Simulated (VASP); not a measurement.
Crystal: W.

```xyz
1
Lattice="-1.5824 1.5824 1.5824 1.5824 -1.5824 1.5824 1.5824 1.5824 -1.5824" Properties=species:S:1:pos:R:3 pbc="T T T"
W     0.0000    0.0000    0.0000
```

- Program: VASP 6.6.1
- Task: relaxation of cell and atoms
- Functional: PBE
- Potentials or basis: VASP PAW PBE potentials, release 64 (W_sv)
- Cutoff: 500 eV
- k mesh: 18 × 18 × 18
- Occupations: gaussian, width 0.3 eV
- Spin: no spin polarisation

At the start: pressure 6.3 GPa; volume 15.85 Å³/atom.

**Question.** Where does the relaxation end?

**Answer.** Over 4 steps the energy falls by 6.1 meV/atom and the volume is 16.17 Å³/atom (+2.0 %); space group Im-3m (No. 229, to 0.1 Å) before and after.

The path:
| step | energy change (eV) | largest force (eV/Å) | pressure (GPa) | volume (Å³) |
| --- | --- | --- | --- | --- |
| 1 | 0.0000 | 0.0000 | 6.27 | 15.85 |
| 2 | 0.0629 | 0.0000 | -18.09 | 17.32 |
| 3 | -0.0061 | 0.0000 | -0.18 | 16.17 |
| 4 | -0.0061 | 0.0000 | -0.01 | 16.17 |

Final structure:
```yaml
crystal:
  lattice:
    - [-1.59286, 1.59286, 1.59286]
    - [1.59286, -1.59286, 1.59286]
    - [1.59286, 1.59286, -1.59286]
  atoms:
    - { symbol: W, position: [0.00000, 0.00000, 0.00000] }
```

Caveat: so wide a smearing shifts energies and pressures.

The PBE cell relaxation behind this took 58 s on one MPI rank of Intel Xeon (Emerald Rapids). Command: `mpirun -np 1 vasp_std > vasp.out`. The host was shared, so the time is rough.
